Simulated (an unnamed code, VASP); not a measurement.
# Ir in VASP and in the unnamed code

```xyz
1
Lattice="0.0000 2.1120 1.5508 2.1120 0.0000 1.5508 2.1120 2.1120 0.0000" Properties=species:S:1:pos:R:3 pbc="T T T"
Ir    0.0000    0.0000    0.0000
```

Alike in both runs: task single point; functional LDA; k mesh 22 × 22 × 22; occupations gaussian, width 0.15 eV; no spin polarisation.

```csv
,VASP,unnamed code
version,VASP 6.6.1,unnamed code
potentials or method,"VASP PAW LDA potentials, release 64 (Ir_sv_GW)","scalar-relativistic, plane waves, PAW"
plane-wave cutoff (eV),560,420
valence electrons in the cell,17,17
```

|  | VASP | unnamed code | unnamed code less VASP |
| --- | --- | --- | --- |
| gap on the k mesh at the Fermi level (eV) | none | none | - |
| pressure (GPa) | 12.5 | 13.0 | +0.43 |
| traceless stress, the component that is largest in VASP (GPa) | 17.57 | 17.78 | +0.203 |

LDA's correlation is that of Perdew and Zunger in VASP and of Perdew and Wang (1992) in the unnamed code. A gap of «none» marks a metal or a gap that the smearing closes.

Neither program's run includes spin-orbit coupling.

Cost of the runs:

- unnamed code: 6.5 s of wall time on 1 thread of an AMD EPYC 7R43 (Zen 3), started by `dft run input.yaml --threads 1 --pin off --max-ram 2048MiB --backend cpu --events-out ev --progress --plain --runs-dir out`.

Each time is that of a single run on a shared host, so it is rough. A time includes anything else that the run computed. The unnamed code was a development build. These times show the scale of the cost.
